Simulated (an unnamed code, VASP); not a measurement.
Two plane-wave programs on B4As3N

```
N B As
1.0
     3.21621    0.00000    0.00000
     0.00000    6.43525    0.00000
     0.00000    0.00000    4.48084
N B As
1 4 3
Direct
  0.00000 0.00000 0.01975
  0.50000 0.00000 0.81445
  0.00000 0.79651 0.22310
  0.50000 0.50000 0.72392
  0.00000 0.20349 0.22310
  0.50000 0.76889 0.50092
  0.00000 0.50000 0.99386
  0.50000 0.23111 0.50092
```

Alike in both runs: task single point; functional PBE; k mesh 8 × 4 × 6; occupations fermi-dirac, width 0.02 eV; non-collinear spin, spin-orbit coupling.

```csv
,VASP,unnamed code
version,VASP 6.6.1,unnamed code
potentials or method,"VASP PAW PBE potentials, release 64 (N, B, As)","plane waves, PAW"
plane-wave cutoff (eV),520,420
valence electrons in the cell,32,62
```

The unnamed code gave:

| Property | Result |
| --- | --- |
| pressure (GPa) | 2.2 |
| rms of the force components (eV/Å) | 0.066 |

Q: Which values does VASP return?

A: Pressure (GPa): 2.9; rms of the force components (eV/Å): 0.088.

VASP's potentials hold 32 valence electrons a cell and the unnamed code's 62, so a difference there can come from the potentials and not from the codes.

How long it took:

- unnamed code: 44 s of wall time on 4 threads of an Arm Neoverse V2, started by `dft run input.yaml --threads 4 --pin off --max-ram 6451MiB --backend cpu --events-out ev --progress --plain --runs-dir out`.

Each time is that of a single run on a shared host, so it is rough. A run may also have computed things that aren't shown. The unnamed code was a development build.
